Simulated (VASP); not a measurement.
# MgS (F-43m) in VASP: single point with LDA

Aim: the single point of MgS with LDA.

All numbers are computed with VASP 6.6.1; they aren't measurements. Logs are shortened: lines on timing, memory, paths and dates and some standing lists are left out, and cuts for length are marked.

### Step 1. The cell of the first run

Symmetry: F-43m, No. 216, cubic system. The conventional cell has a = 5.594 Å, b = 5.594 Å, c = 5.594 Å, α = 90.00°, β = 90.00°, γ = 90.00°. Within 3.2 Å of Mg (site symmetry -43m) lie 4 S at 2.42 Å. S (site symmetry -43m) has 4 Mg at 2.42 Å within 3.2 Å.

### Step 2. Single point, LDA

INCAR

```
PREC = Accurate
ENCUT = 600
EDIFF = 1E-6
ISMEAR = 0
SIGMA = 0.02
LREAL = F
LASPH = T
NELM = 120
ALGO = Normal
ISIF = 2
LWAVE = F
LCHARG = F
GGA = CA
NBANDS = 11
GGA_COMPAT = F
```

KPOINTS

```
Automatic mesh
0
Gamma
  8 8 8
```

POSCAR

```
MgS
1.0
    0.0000000000      2.7969475073      2.7969475073
    2.7969475073      0.0000000000      2.7969475073
    2.7969475073      2.7969475073      0.0000000000
Mg S
1 1
Direct
    0.0000000000      0.0000000000      0.0000000000
    0.2500000000      0.2500000000      0.2500000000
```

Potentials or basis: VASP PAW LDA potentials, release 64 (Mg, S).

Launch:

```bash
> cat potpaw_LDA.64/Mg/POTCAR potpaw_LDA.64/S/POTCAR > POTCAR
> mpirun -np 1 vasp_std > vasp.out
```

OUTCAR:

```text
PREC = Accurate
   ENCUT = 600
   EDIFF = 1E-6
   ISMEAR = 0
   LREAL = F
   LASPH = T
   NELM = 120
   ISIF = 2
   GGA = CA

 ion  position               nearest neighbor table
   1  0.000  0.000  0.000-   2 2.42   2 2.42   2 2.42   2 2.42
   2  0.250  0.250  0.250-   1 2.42   1 2.42   1 2.42   1 2.42

  LATTYP: Found a face centered cubic cell.
 ALAT       =     5.5938950146

  Lattice vectors:

 A1 = (   0.0000000000,   2.7969475073,   2.7969475073)
 A2 = (   2.7969475073,   0.0000000000,   2.7969475073)
 A3 = (   2.7969475073,   2.7969475073,   0.0000000000)

Analysis of symmetry for initial positions (statically):
=====================================================================
 Subroutine PRICEL returns:
 Original cell was already a primitive cell.

 Routine SETGRP: Setting up the symmetry group for a
 face centered cubic supercell.

 Subroutine GETGRP returns: Found 24 space group operations
 (whereof 24 operations were pure point group operations)
 out of a pool of 48 trial point group operations.

The static configuration has the point symmetry T_d .

Analysis of symmetry for dynamics (positions and initial velocities):
=====================================================================
 Subroutine PRICEL returns:
 Original cell was already a primitive cell.

 Routine SETGRP: Setting up the symmetry group for a
 face centered cubic supercell.

 Subroutine GETGRP returns: Found 24 space group operations
 (whereof 24 operations were pure point group operations)
 out of a pool of 48 trial point group operations.

The dynamic configuration has the point symmetry T_d .

 Subroutine INISYM returns: Found 24 space group operations
 (whereof 24 operations are pure point group operations),
 and found     1 'primitive' translations

----------------------------------------------------------------------------------------

                                     Primitive cell

  volume of cell :      43.7606

  direct lattice vectors                    reciprocal lattice vectors
     0.000000000  2.796947507  2.796947507    -0.178766315  0.178766315  0.178766315
     2.796947507  0.000000000  2.796947507     0.178766315 -0.178766315  0.178766315
     2.796947507  2.796947507  0.000000000     0.178766315  0.178766315 -0.178766315

  length of vectors
     3.955481098  3.955481098  3.955481098     0.309632341  0.309632341  0.309632341

  position of ions in fractional coordinates (direct lattice)
     0.000000000  0.000000000  0.000000000
     0.250000000  0.250000000  0.250000000

  ion indices of the primitive-cell ions
   primitive index   ion index
                 1           1
                 2           2

----------------------------------------------------------------------------------------

 KPOINTS: Automatic mesh

Automatic generation of k-mesh.
 Grid dimensions read from file:
 generate k-points for:    8    8    8

 Generating k-lattice:

  Cartesian coordinates                     Fractional coordinates (reciprocal lattice)
    -0.022345789  0.022345789  0.022345789     0.125000000  0.000000000  0.000000000
     0.022345789 -0.022345789  0.022345789     0.000000000  0.125000000  0.000000000
     0.022345789  0.022345789 -0.022345789     0.000000000  0.000000000  0.125000000

  Length of vectors
     0.038704043  0.038704043  0.038704043

  Shift w.r.t. Gamma in fractional coordinates (k-lattice)
     0.000000000  0.000000000  0.000000000

 Subroutine IBZKPT returns following result:
 ===========================================

 Found     29 irreducible k-points:

 Following reciprocal coordinates:
            Coordinates               Weight
  0.000000  0.000000  0.000000      1.000000
  0.125000  0.000000  0.000000      8.000000
  0.250000  0.000000  0.000000      8.000000
  0.375000  0.000000  0.000000      8.000000
  0.500000  0.000000  0.000000      4.000000
  0.125000  0.125000  0.000000      6.000000
[... 16 lines left out ...]
  0.500000  0.250000  0.125000     48.000000
 -0.375000  0.250000  0.125000     24.000000
 [... further k-points ...]
   k-points           NKPTS =     29   k-points in BZ     NKDIM =     29   number of bands    NBANDS=     11
   number of dos      NEDOS =    301   number of ions     NIONS =      2
   total plane-waves  NPLWV =  32768
   dimension x,y,z NGX =    32 NGY =   32 NGZ =   32
   dimension x,y,z NGXF=    64 NGYF=   64 NGZF=   64
   ions per type =               1   1
   NGX,Y,Z   is equivalent  to a cutoff of  13.45, 13.45, 13.45 a.u.
   NGXF,Y,Z  is equivalent  to a cutoff of  26.90, 26.90, 26.90 a.u.
 SYSTEM =  unknown system
   PREC   = accura    normal or accurate (medium, high low for compatibility)
   ISTART =      0    job   : 0-new  1-cont  2-samecut
   ICHARG =      2    charge: 1-file 2-atom 10-const
   ISPIN  =      1    spin polarized calculation?
   LNONCOLLINEAR =      F non collinear calculations
   LSORBIT =      F    spin-orbit coupling
   LASPH  =      T    aspherical Exc in radial PAW
   ENCUT  =  600.0 eV  44.10 Ry    6.64 a.u.   7.90  7.90  7.90*2*pi/ulx,y,z
   NELM   =    120;   NELMIN=  2; NELMDL= -5     # of ELM steps
   EDIFF  = 0.1E-05   stopping-criterion for ELM
   LREAL  =      F    real-space projection
   EDIFFG = 0.1E-04   stopping-criterion for IOM
   NSW    =      0    number of steps for IOM
   IBRION =     -1    ionic relax: 0-MD 1-quasi-New 2-CG
   NFREE  =      0    steps in history (QN), initial steepest desc. (CG)
   ISIF   =      2    stress and relaxation
   ISYM   =      2    0-nonsym 1-usesym 2-fastsym
   POTIM  = 0.5000    time-step for ionic-motion
   TEBEG  =    0.0;   TEEND  =   0.0 temperature during run
   PSTRESS=    0.0 pullay stress
   NELECT =       8.0000    total number of electrons
   NUPDOWN=      -1.0000    fix difference up-down
   EMIN   =  10.00;   EMAX   =-10.00  energy-range for DOS
   EFERMI =   0.00;   METHOD = LEGACY
   ISMEAR =     0;   SIGMA  =   0.02  broadening in eV -4-tet -1-fermi 0-gaus
   EFERMI_NEDOS =   21; number of points for ismear=-14 and -15
   IALGO  =     38    algorithm
   IMIX   =      4    mixing-type and parameters
     AMIX     =   0.40;   BMIX     =  1.00
     AMIX_MAG =   1.60;   BMIX_MAG =  1.00
  volume/ion in A,a.u.               =      21.88       147.66
  Fermi-wavevector in a.u.,A,eV,Ry     =   0.929131  1.755804 11.745710  0.863285
  Thomas-Fermi vector in A             =   2.055382
   LORBIT       =      0    0 simple, 1 ext, 2 COOP (PROOUT), +10 PAW based schemes
   GGA     = CA    functional components
   LHFCALC =     F    Hartree Fock is set to
   AEXX    =    0.0000 exact exchange contribution
   IVDW    =     0    specifies the selected vdW correction
   LEPSILON=     F    determine dielectric tensor
   LRPA    =     F    only Hartree local field effects (RPA)
 non-spin polarized calculation
 Gauss-broadening in eV      SIGMA  =   0.02
  energy-cutoff  :      600.00
  volume of cell :       43.76
 maximum number of plane-waves:      1476
   NGX = 15   NGY = 15   NGZ = 15

 number of electron       7.9999999 magnetization

 Free energy of the ion-electron system (eV)
  ---------------------------------------------------
  ext. energy  EPLUGINS =         0.00000000
  ---------------------------------------------------
  free energy    TOTEN  =        -9.39389561 eV

  energy without entropy =       -9.39389561  energy(sigma->0) =       -9.39389561

 E-fermi :   1.2783     XC(G=0):  -8.8998

 val. band max:        1.1266779019   @ k =   0.0000   0.0000   0.0000
 cond. band min:       4.5034705791   @ k =   0.0000   0.0000   0.0000
 fundamental gap:      3.3767926772
 Fermi energy:         1.2783240875

 k-point     1 :       0.0000    0.0000    0.0000
  band No.  band energies     occupation
      1     -10.2347      2.00000
      2       1.1267      2.00000
      3       1.1267      2.00000
      4       1.1267      2.00000
      5       4.5035      0.00000
      6       8.9860      0.00000
      7       8.9860      0.00000
      8       8.9860      0.00000
      9      11.9429      0.00000
     10      11.9429      0.00000
     11      14.7803      0.00000

 k-point     2 :       0.1250    0.0000    0.0000
  band No.  band energies     occupation
      1     -10.1387      2.00000
      2       0.3946      2.00000
      3       1.0700      2.00000
      4       1.0700      2.00000
      5       5.1927      0.00000
      6       8.7995      0.00000
      7       9.1699      0.00000
      8       9.1699      0.00000
      9      11.4505      0.00000
     10      11.4505      0.00000
     11      14.1340      0.00000

 k-point     3 :       0.2500    0.0000    0.0000
  band No.  band energies     occupation
      1      -9.8887      2.00000
      2      -0.8497      2.00000
      3       0.9426      2.00000
      4       0.9426      2.00000
      5       6.0333      0.00000
      6       8.8694      0.00000
      7       9.1960      0.00000
      8       9.1960      0.00000
      9      11.5049      0.00000
     10      11.5049      0.00000
     11      13.2700      0.00000

 k-point     4 :       0.3750    0.0000    0.0000
  band No.  band energies     occupation
      1      -9.6058      2.00000
      2      -1.8350      2.00000
      3       0.8265      2.00000
      4       0.8265      2.00000
      5       6.1691      0.00000
      6       8.8162      0.00000
      7       8.8162      0.00000
      8       9.4488      0.00000
      9      12.8537      0.00000
     10      12.8537      0.00000
     11      13.3105      0.00000
[... 239 lines left out ...]
 k-point    22 :       0.3750    0.2500    0.1250
  band No.  band energies     occupation
      1      -9.6943      2.00000
      2      -1.0632      2.00000
      3       0.2185      2.00000
      4       0.7239      2.00000
      5       6.7513      0.00000
      6       8.0044      0.00000
      7       8.5890      0.00000
      8      10.2901      0.00000
      9      10.8071      0.00000
     10      13.5425      0.00000
     11      15.5583      0.00000

 k-point    23 :       0.5000    0.2500    0.1250
  band No.  band energies     occupation
      1      -9.4585      2.00000
      2      -1.6010      2.00000
      3      -0.1544      2.00000
      4       0.5345      2.00000
      5       6.9750      0.00000
      6       7.8151      0.00000
      7       8.9690      0.00000
      8      10.1229      0.00000
      9      11.9777      0.00000
     10      14.6511      0.00000
     11      15.2662      0.00000

 k-point    24 :      -0.3750    0.2500    0.1250
  band No.  band energies     occupation
      1      -9.3529      2.00000
      2      -1.8355      2.00000
      3      -0.2643      2.00000
      4       0.4328      2.00000
      5       7.0338      0.00000
      6       7.5268      0.00000
      7       9.8699      0.00000
      8       9.9053      0.00000
      9      12.5178      0.00000
     10      13.9613      0.00000
     11      15.4395      0.00000

 [... further k-points ...]

------------------------ aborting loop because EDIFF is reached ----------------------------------------

  FORCE on cell =-STRESS in cart. coord.  units (eV):
  Direction    XX          YY          ZZ          XY          YZ          ZX
  --------------------------------------------------------------------------------------
  -------------------------------------------------------------------------------------
  Total       -0.0888669     -0.0888669     -0.0888669     -0.0000000     -0.0000000      0.0000000
  in kB       -3.2536270     -3.2536270     -3.2536270     -0.0000000     -0.0000000      0.0000000
  external PRESSURE =      -3.2536270 kB  Pullay stress =       0.0000000 kB

 VOLUME and BASIS-vectors are now :
 -----------------------------------------------------------------------------
  energy-cutoff  :      600.00
  volume of cell :       43.76
      direct lattice vectors                 reciprocal lattice vectors
     0.000000000  2.796947507  2.796947507    -0.178766315  0.178766315  0.178766315
     2.796947507  0.000000000  2.796947507     0.178766315 -0.178766315  0.178766315
     2.796947507  2.796947507  0.000000000     0.178766315  0.178766315 -0.178766315

 POSITION                                       TOTAL-FORCE (eV/Angst)
 -----------------------------------------------------------------------------------
      0.00000      0.00000      0.00000        -0.000000     -0.000000     -0.000000
      1.39847      1.39847      1.39847         0.000000      0.000000      0.000000
 -----------------------------------------------------------------------------------
    total drift:                                0.000000      0.000000      0.000000

  FREE ENERGIE OF THE ION-ELECTRON SYSTEM (eV)
  ---------------------------------------------------
  free  energy   TOTEN  =        -9.3938956052 eV

  energy  without entropy=       -9.3938956052  energy(sigma->0) =       -9.39389561
```

It took 5.7 s on 1 thread of Intel Xeon 8481C, shared host; peak memory 0.16 GiB.

What came out:

* Free energy: -9.3939 eV
* Pressure: -0.3 GPa
* Band gap on the k mesh: 3.38 eV

A k mesh can miss the band edges.
